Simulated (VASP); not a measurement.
# MgZn4P3 (P4/mmm) in VASP: single point with r2SCAN

Aim: the single point of MgZn4P3 with r2SCAN.

All numbers are computed with VASP 6.6.1; they aren't measurements. Logs are shortened: lines on timing, memory, paths and dates and some standing lists are left out, and cuts for length are marked.

## (1) The cell of the first run

The structure is tetragonal, space group P4/mmm (No. 123). Conventional cell: a = 3.872 Å, b = 3.872 Å, c = 9.443 Å, α = 90.00°, β = 90.00°, γ = 90.00°. Mg (site symmetry 4/mmm) has 8 P at 3.19 Å and 8 Zn at 3.64 Å and 4 Mg at 3.87 Å within 4.2 Å. Within 3.3 Å of Zn (site symmetry 2mm) lie 4 P at 2.42 to 2.54 Å and 5 Zn at 2.74 to 3.28 Å. Within 3.3 Å of P (site symmetry 4mm) lie 4 Zn at 2.42 Å and 4 Mg at 3.19 Å and 1 P at 3.26 Å. Within 3.3 Å of P (site symmetry 4/mmm) lie 8 Zn at 2.54 Å.

## (2) Single point, r2SCAN

The input, POSCAR:

```
MgZn4P3
1.0
    3.8715558946      0.0000000000      0.0000000000
    0.0000000000      3.8715558946      0.0000000000
    0.0000000000      0.0000000000      9.4432831928
Mg Zn P
1 4 3
Direct
    0.0000000000      0.0000000000      0.5000000000
    0.0000000000      0.5000000000      0.1734508472
    0.5000000000      0.0000000000      0.1734508472
    0.0000000000      0.5000000000      0.8265491528
    0.5000000000      0.0000000000      0.8265491528
    0.5000000000      0.5000000000      0.3274067443
    0.5000000000      0.5000000000      0.6725932557
    0.0000000000      0.0000000000      0.0000000000
```

The input, INCAR.step1:

```
PREC     = Accurate       # precision mode
ENCUT    = 660            # plane-wave cutoff, eV
ISMEAR   = -1             # smearing method
SIGMA    = 0.1            # smearing width, eV
LREAL    = F              # projectors in reciprocal space
LASPH    = T              # aspherical terms in the spheres
NELM     = 120            # most SCF steps
NBANDS   = 42             # bands
GGA      = PE             # functional
ALGO     = Normal         # electronic algorithm
EDIFF    = 1E-5           # SCF threshold, eV
LWAVE    = T              # write WAVECAR
LCHARG   = F              # write CHGCAR
GGA_COMPAT= F
```

The input, INCAR.step2:

```
PREC     = Accurate       # precision mode
ENCUT    = 660            # plane-wave cutoff, eV
EDIFF    = 1E-6           # SCF threshold, eV
ISMEAR   = -1             # smearing method
SIGMA    = 0.1            # smearing width, eV
LREAL    = F              # projectors in reciprocal space
LASPH    = T              # aspherical terms in the spheres
NELM     = 120            # most SCF steps
ALGO     = Normal         # electronic algorithm
ISIF     = 2              # what is computed and relaxed
LWAVE    = F              # write WAVECAR
LCHARG   = F              # write CHGCAR
METAGGA  = R2SCAN         # meta-GGA
LMIXTAU  = T            
NBANDS   = 42             # bands
ISTART   = 1            
GGA_COMPAT= F
```

The input, KPOINTS:

```
regular mesh
0
Gamma
  8 8 4
```

Potentials or basis: VASP PAW PBE potentials, release 64 (Mg, Zn, P).

Launch:

```console
$ cat potpaw_PBE.64/Mg/POTCAR potpaw_PBE.64/Zn/POTCAR potpaw_PBE.64/P/POTCAR > POTCAR
$ cp INCAR.step1 INCAR
$ mpirun -np 1 vasp_std > vasp.out
$ cp INCAR.step2 INCAR
$ mpirun -np 1 vasp_std > vasp.out
```

OUTCAR:

```text
PREC = Accurate
   ENCUT = 660
   EDIFF = 1E-6
   ISMEAR = -1
   LREAL = F
   LASPH = T
   NELM = 120
   ISIF = 2
   METAGGA = R2SCAN
   ISTART = 1

 ion  position               nearest neighbor table
   1  0.000  0.000  0.500-   6 3.19   7 3.19   6 3.19   7 3.19   6 3.19   7 3.19   6 3.19   7 3.19

   2  0.000  0.500  0.173-   6 2.42   6 2.42   8 2.54   8 2.54   3 2.74   3 2.74   3 2.74   3 2.74

   3  0.500  0.000  0.173-   6 2.42   6 2.42   8 2.54   8 2.54   2 2.74   2 2.74   2 2.74   2 2.74

   4  0.000  0.500  0.827-   7 2.42   7 2.42   8 2.54   8 2.54   5 2.74   5 2.74   5 2.74   5 2.74

   5  0.500  0.000  0.827-   7 2.42   7 2.42   8 2.54   8 2.54   4 2.74   4 2.74   4 2.74   4 2.74

   6  0.500  0.500  0.327-   2 2.42   3 2.42   3 2.42   2 2.42   1 3.19   1 3.19   1 3.19   1 3.19

   7  0.500  0.500  0.673-   4 2.42   5 2.42   5 2.42   4 2.42   1 3.19   1 3.19   1 3.19   1 3.19

   8  0.000  0.000  0.000-   2 2.54   3 2.54   4 2.54   5 2.54   2 2.54   4 2.54   3 2.54   5 2.54

  LATTYP: Found a simple tetragonal cell.
 ALAT       =     3.8715558946
 C/A-ratio  =     2.4391442226

  Lattice vectors:

 A1 = (   3.8715558946,   0.0000000000,   0.0000000000)
 A2 = (   0.0000000000,   3.8715558946,   0.0000000000)
 A3 = (   0.0000000000,   0.0000000000,   9.4432831928)

Analysis of symmetry for initial positions (statically):
=====================================================================
 Subroutine PRICEL returns:
 Original cell was already a primitive cell.

 Routine SETGRP: Setting up the symmetry group for a
 simple tetragonal supercell.

 Subroutine GETGRP returns: Found 16 space group operations
 (whereof 16 operations were pure point group operations)
 out of a pool of 16 trial point group operations.

The static configuration has the point symmetry D_4h.

Analysis of symmetry for dynamics (positions and initial velocities):
=====================================================================
 Subroutine PRICEL returns:
 Original cell was already a primitive cell.

 Routine SETGRP: Setting up the symmetry group for a
 simple tetragonal supercell.

 Subroutine GETGRP returns: Found 16 space group operations
 (whereof 16 operations were pure point group operations)
 out of a pool of 16 trial point group operations.

The dynamic configuration has the point symmetry D_4h.

 Subroutine INISYM returns: Found 16 space group operations
 (whereof 16 operations are pure point group operations),
 and found     1 'primitive' translations

----------------------------------------------------------------------------------------

                                     Primitive cell

  volume of cell :     141.5449

  direct lattice vectors                    reciprocal lattice vectors
     3.871555895  0.000000000  0.000000000     0.258294088  0.000000000  0.000000000
     0.000000000  3.871555895  0.000000000     0.000000000  0.258294088  0.000000000
     0.000000000  0.000000000  9.443283193     0.000000000  0.000000000  0.105895373

  length of vectors
     3.871555895  3.871555895  9.443283193     0.258294088  0.258294088  0.105895373

  position of ions in fractional coordinates (direct lattice)
     0.000000000  0.000000000  0.500000000
     0.000000000  0.500000000  0.173450847
     0.500000000  0.000000000  0.173450847
     0.000000000  0.500000000  0.826549153
     0.500000000  0.000000000  0.826549153
     0.500000000  0.500000000  0.327406744
     0.500000000  0.500000000  0.672593256
     0.000000000  0.000000000  0.000000000

  ion indices of the primitive-cell ions
   primitive index   ion index
                 1           1
                 2           2
                 3           3
                 4           4
                 5           5
                 6           6
                 7           7
                 8           8

----------------------------------------------------------------------------------------

 KPOINTS: regular mesh

Automatic generation of k-mesh.
 Grid dimensions read from file:
 generate k-points for:    8    8    4

 Generating k-lattice:

  Cartesian coordinates                     Fractional coordinates (reciprocal lattice)
     0.032286761  0.000000000  0.000000000     0.125000000  0.000000000  0.000000000
     0.000000000  0.032286761  0.000000000     0.000000000  0.125000000  0.000000000
     0.000000000  0.000000000  0.026473843     0.000000000  0.000000000  0.250000000

  Length of vectors
     0.032286761  0.032286761  0.026473843

  Shift w.r.t. Gamma in fractional coordinates (k-lattice)
     0.000000000  0.000000000  0.000000000

 Subroutine IBZKPT returns following result:
 ===========================================

 Found     45 irreducible k-points:

 Following reciprocal coordinates:
            Coordinates               Weight
  0.000000  0.000000  0.000000      1.000000
  0.125000  0.000000  0.000000      4.000000
  0.250000  0.000000  0.000000      4.000000
  0.375000  0.000000  0.000000      4.000000
  0.500000  0.000000  0.000000      2.000000
  0.125000  0.125000  0.000000      4.000000
[... 16 lines left out ...]
  0.375000  0.125000  0.250000     16.000000
  0.500000  0.125000  0.250000      8.000000
 [... further k-points ...]
   k-points           NKPTS =     45   k-points in BZ     NKDIM =     45   number of bands    NBANDS=     42
   number of dos      NEDOS =    301   number of ions     NIONS =      8
   total plane-waves  NPLWV =  81920
   dimension x,y,z NGX =    32 NGY =   32 NGZ =   80
   dimension x,y,z NGXF=    64 NGYF=   64 NGZF=  160
   ions per type =               1   4   3
   NGX,Y,Z   is equivalent  to a cutoff of  13.74, 13.74, 14.08 a.u.
   NGXF,Y,Z  is equivalent  to a cutoff of  27.48, 27.48, 28.17 a.u.
 SYSTEM =  unknown system
   PREC   = accura    normal or accurate (medium, high low for compatibility)
   ISTART =      1    job   : 0-new  1-cont  2-samecut
   ICHARG =      0    charge: 1-file 2-atom 10-const
   ISPIN  =      1    spin polarized calculation?
   LNONCOLLINEAR =      F non collinear calculations
   LSORBIT =      F    spin-orbit coupling
   LASPH  =      T    aspherical Exc in radial PAW
   ENCUT  =  660.0 eV  48.51 Ry    6.96 a.u.   8.11  8.11 19.78*2*pi/ulx,y,z
   NELM   =    120;   NELMIN=  2; NELMDL=  0     # of ELM steps
   EDIFF  = 0.1E-05   stopping-criterion for ELM
   LREAL  =      F    real-space projection
   EDIFFG = 0.1E-04   stopping-criterion for IOM
   NSW    =      0    number of steps for IOM
   IBRION =     -1    ionic relax: 0-MD 1-quasi-New 2-CG
   NFREE  =      0    steps in history (QN), initial steepest desc. (CG)
   ISIF   =      2    stress and relaxation
   ISYM   =      2    0-nonsym 1-usesym 2-fastsym
   POTIM  = 0.5000    time-step for ionic-motion
   TEBEG  =    0.0;   TEEND  =   0.0 temperature during run
   PSTRESS=    0.0 pullay stress
   NELECT =      65.0000    total number of electrons
   NUPDOWN=      -1.0000    fix difference up-down
   EMIN   =  10.00;   EMAX   =-10.00  energy-range for DOS
   EFERMI =   0.00;   METHOD = LEGACY
   ISMEAR =    -1;   SIGMA  =   0.10  broadening in eV -4-tet -1-fermi 0-gaus
   EFERMI_NEDOS =   21; number of points for ismear=-14 and -15
   IALGO  =     38    algorithm
   IMIX   =      4    mixing-type and parameters
     AMIX     =   0.40;   BMIX     =  1.00
     AMIX_MAG =   1.60;   BMIX_MAG =  1.00
  volume/ion in A,a.u.               =      17.69       119.40
  Fermi-wavevector in a.u.,A,eV,Ry     =   1.263033  2.386786 21.704715  1.595252
  Thomas-Fermi vector in A             =   2.396410
   LORBIT       =      0    0 simple, 1 ext, 2 COOP (PROOUT), +10 PAW based schemes
   METAGGA = R2SCAN    functional components
   LHFCALC =     F    Hartree Fock is set to
   AEXX    =    0.0000 exact exchange contribution
   IVDW    =     0    specifies the selected vdW correction
   LEPSILON=     F    determine dielectric tensor
   LRPA    =     F    only Hartree local field effects (RPA)
 non-spin polarized calculation
  energy-cutoff  :      660.00
  volume of cell :      141.54
 maximum number of plane-waves:      5512
   NGX = 17   NGY = 17   NGZ = 39

 number of electron      64.9999961 magnetization

 Free energy of the ion-electron system (eV)
  ---------------------------------------------------
  ext. energy  EPLUGINS =         0.00000000
  ---------------------------------------------------
  free energy    TOTEN  =       -67.38267570 eV

  energy without entropy =      -67.32329786  energy(sigma->0) =      -67.35298678

 E-fermi :   4.7488     XC(G=0): -10.9177

 val. band max:        4.7431044547   @ k =   0.3750   0.2500   0.2500
 cond. band min:       4.8217249064   @ k =   0.3750   0.1250   0.5000
 fundamental gap:      0.0786204518
 Fermi energy:         4.7488245220

 k-point     1 :       0.0000    0.0000    0.0000
  band No.  band energies     occupation
      1      -9.1445      2.00000
      2      -7.9577      2.00000
      3      -7.5612      2.00000
      4      -4.5829      2.00000
      5      -4.1720      2.00000
      6      -4.1518      2.00000
[... 34 lines left out ...]
     41       9.0449      0.00000
     42       9.4266      0.00000

 k-point     2 :       0.1250    0.0000    0.0000
  band No.  band energies     occupation
      1      -9.0296      2.00000
      2      -7.8618      2.00000
      3      -7.5239      2.00000
      4      -4.5270      2.00000
      5      -4.1379      2.00000
      6      -4.1190      2.00000
[... 34 lines left out ...]
     41       8.4109      0.00000
     42       9.4162      0.00000

 k-point     3 :       0.2500    0.0000    0.0000
  band No.  band energies     occupation
      1      -8.7078      2.00000
      2      -7.6085      2.00000
      3      -7.4515      2.00000
      4      -4.3701      2.00000
      5      -4.0819      2.00000
      6      -4.0562      2.00000
[... 897 lines left out ...]
      4      -4.1454      2.00000
      5      -4.1260      2.00000
      6      -3.9567      2.00000
[... 34 lines left out ...]
     41       9.3402      0.00000
     42       9.5217      0.00000

 k-point    24 :       0.5000    0.1250    0.2500
  band No.  band energies     occupation
      1      -7.8961      2.00000
      2      -7.4533      2.00000
      3      -7.1253      2.00000
      4      -4.0429      2.00000
      5      -3.9844      2.00000
      6      -3.9512      2.00000
[... 34 lines left out ...]
     41       9.1708      0.00000
     42       9.8922      0.00000

 [... further k-points ...]
[... 5 lines left out ...]
  --------------------------------------------------------------------------------------
  -------------------------------------------------------------------------------------
  Total       -0.0175531     -0.0175531     -0.0416999      0.0000000      0.0000000      0.0000000
  in kB       -0.1986877     -0.1986877     -0.4720102      0.0000000      0.0000000      0.0000000
  external PRESSURE =      -0.2897952 kB  Pullay stress =       0.0000000 kB

 VOLUME and BASIS-vectors are now :
 -----------------------------------------------------------------------------
  energy-cutoff  :      660.00
  volume of cell :      141.54
      direct lattice vectors                 reciprocal lattice vectors
     3.871555895  0.000000000  0.000000000     0.258294088  0.000000000  0.000000000
     0.000000000  3.871555895  0.000000000     0.000000000  0.258294088  0.000000000
     0.000000000  0.000000000  9.443283193     0.000000000  0.000000000  0.105895373

 POSITION                                       TOTAL-FORCE (eV/Angst)
 -----------------------------------------------------------------------------------
      0.00000      0.00000      4.72164        -0.000000      0.000000     -0.000000
      0.00000      1.93578      1.63795        -0.000000      0.000000      0.024524
      1.93578      0.00000      1.63795        -0.000000      0.000000      0.024524
      0.00000      1.93578      7.80534        -0.000000      0.000000     -0.024524
      1.93578      0.00000      7.80534        -0.000000      0.000000     -0.024524
      1.93578      1.93578      3.09179         0.000000      0.000000     -0.007840
      1.93578      1.93578      6.35149        -0.000000     -0.000000      0.007840
      0.00000      0.00000      0.00000        -0.000000      0.000000     -0.000000
 -----------------------------------------------------------------------------------
    total drift:                                0.000000     -0.000000     -0.000000

  FREE ENERGIE OF THE ION-ELECTRON SYSTEM (eV)
  ---------------------------------------------------
  free  energy   TOTEN  =       -67.3826756958 eV

  energy  without entropy=      -67.3232978627  energy(sigma->0) =      -67.35298678
```

It took 28 min on 1 thread of Intel Xeon 8259CL, shared host; peak memory 0.53 GiB.

Results:

| Quantity | Value |
| --- | --- |
| Free energy | -67.3827 eV |
| Pressure | 0.0 GPa |
| Largest force | 0.025 eV/Å |
| Band gap on the k mesh | zero (an odd number of electrons rules out a gap without spin polarisation) |

Forces on the atoms (eV/Å):
```
Mg   0.000  0.000  0.000
Zn   0.000  0.000  0.025
Zn   0.000  0.000  0.025
Zn   0.000  0.000 -0.025
Zn   0.000  0.000 -0.025
P    0.000  0.000 -0.008
P    0.000  0.000  0.008
P    0.000  0.000  0.000
```

Caveat: the PAW data sets were made with another functional, which shifts forces and pressure a little.

The gap in the log of VASP goes by the Fermi energy; the results here count the filled bands.